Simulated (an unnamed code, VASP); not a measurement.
One calculation of Ni3Ge, two programs

The input INCAR:

```
PREC = Accurate ; ENCUT = 590
EDIFF = 1E-6 ; ISMEAR = 0
SIGMA = 0.1 ; LREAL = F
LASPH = T ; NELM = 120
ALGO = Normal ; ISIF = 2
LWAVE = F ; LCHARG = F
GGA = PS ; NBANDS = 42
GGA_COMPAT = F
```

Contents of KPOINTS:

```
Automatic mesh
0
Gamma
  2 2 2
```

The input POSCAR:

```
Ni3Ge
1.0
    3.4921308755      0.0330371922      0.0133476459
    0.0330371922      3.5189143404     -0.0344976617
    0.0133476459     -0.0344976617      3.5199447481
Ni Ge
3 1
Direct
    0.4739496166      0.0232595574      0.5124385135
   -0.0224428142      0.4625648026      0.4958186937
    0.4663278887      0.5002115001     -0.0363427871
   -0.0032233850      0.0275891387     -0.0046931609
```

Input for the unnamed code:

```yaml
crystal:
  lattice:
    - [3.4921308755, 0.0330371922, 0.0133476459]
    - [0.0330371922, 3.5189143404, -0.0344976617]
    - [0.0133476459, -0.0344976617, 3.5199447481]
  atoms:
    - { symbol: Ni, position: [0.4739496166, 0.0232595574, 0.5124385135] }
    - { symbol: Ni, position: [-0.0224428142, 0.4625648026, 0.4958186937] }
    - { symbol: Ni, position: [0.4663278887, 0.5002115001, -0.0363427871] }
    - { symbol: Ge, position: [-0.003223385, 0.0275891387, -0.0046931609] }
basis:
  ecutwfc: 420
kpoints:
  mp_grid: { grid: [2, 2, 2] }
hamiltonian:
  xc: pbesol
scf:
  occupations: { method: gaussian, width: 0.1 }
output:
  forces: true
  stress: true
  eigenvalues: true
```

Change from the starting cell: kmesh displaced: [2, 2, 2] Gamma-centred.

Alike in both runs: task single point; functional PBEsol; k mesh 2 × 2 × 2; occupations gaussian, width 0.1 eV; no spin polarisation.

|  | VASP | unnamed code |
| --- | --- | --- |
| version | VASP 6.6.1 | unnamed code |
| potentials or method | VASP PAW PBE potentials, release 64 (Ni_sv_GW, Ge_d), cutoff 590 eV | scalar-relativistic, plane waves, PAW |
| valence electrons in the cell | 68 | 68 |

VASP gave:

- gap on the k mesh at the Fermi level (eV): none
- pressure (GPa): 3.6
- traceless stress, the component that is largest in VASP (GPa): 4.22
- rms of the force components (eV/Å): 1.411

Task: Estimate the unnamed code's values.

Result: gap on the k mesh at the Fermi level (eV): none; pressure (GPa): 6.5; traceless stress, the component that is largest in VASP (GPa): 4.20; rms of the force components (eV/Å): 1.404.

VASP's potentials were made for PBE, not for PBEsol. Atom by atom the forces differ by 0.008 eV/Å (rms over components). A gap of «none» marks a metal or a gap that the smearing closes.

The k mesh is coarse, so the values compare programs but aren't converged.

How long it took:

- unnamed code: 3.8 s of wall time on 1 thread of an Intel Xeon at 2.5 GHz (Skylake/Cascade Lake), started by `dft run input.yaml --threads 1 --pin off --max-ram 2560MiB --backend cpu --events-out ev --progress --plain --runs-dir out`.

Each time is that of a single run on a shared host, so it is rough. A run may also have computed things that aren't shown. The unnamed code was a development build.
